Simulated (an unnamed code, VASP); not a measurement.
# TaSi2: VASP beside the unnamed code

```
CELL_PARAMETERS angstrom
4.80602 0.00000 0.00000
-2.40301 4.16214 0.00000
0.00000 0.00000 6.59953
ATOMIC_POSITIONS crystal
Ta 0.32023 0.00000 0.93454
Ta 0.50000 0.50000 0.66667
Ta 0.00000 0.50000 0.33333
Si 0.15892 0.31783 0.00000
Si 0.84108 0.15892 0.66667
Si 0.68217 0.84108 0.33333
Si 0.84108 0.68217 0.00000
Si 0.15892 0.84108 0.66667
Si 0.31783 0.15892 0.33333
```

Alike in both runs: task single point; functional PBE; k mesh 9 × 9 × 6; occupations gaussian, width 0.15 eV; no spin polarisation.

|  | VASP | unnamed code |
| --- | --- | --- |
| version | VASP 6.6.1 | unnamed code |
| potentials or method | VASP PAW PBE potentials, release 64 (Ta_pv, Si) | scalar-relativistic, plane waves, PAW |
| plane-wave cutoff (eV) | 520 | 420 |
| valence electrons in the cell | 57 | 63 |

|  | VASP | unnamed code | unnamed code less VASP |
| --- | --- | --- | --- |
| gap on the k mesh at the Fermi level (eV) | none | none | - |
| rms of the force components (eV/Å) | 6.300 | 6.285 | -0.0150 |

Atom by atom the forces differ by 0.016 eV/Å (rms over components). A gap of «none» marks a metal or a gap that the smearing closes. With one functional, cell and mesh, what is left measures potentials, basis and numerics. VASP's potentials hold 57 valence electrons a cell and the unnamed code's 63, so a difference there can come from the potentials and not from the codes.

Spin-orbit coupling is off throughout.

Cost of the runs:

|  | VASP | unnamed code |
| --- | --- | --- |
| wall time | not given | 30 s |
| run on | 1 core | 4 threads |
| processor | Intel Xeon Platinum 8375C (Ice Lake) | Intel Xeon Platinum 8259CL (Skylake/Cascade Lake) |
| launch command | `mpirun -np 1 vasp_std > vasp.out` | `dft run input.yaml --threads 4 --pin off --max-ram 8192MiB --backend cpu --events-out ev --progress --plain --runs-dir out` |

Each time is that of a single run on a shared host, so it is rough. A time includes anything else that the run computed. The unnamed code was a development build. These times show the scale of the cost.
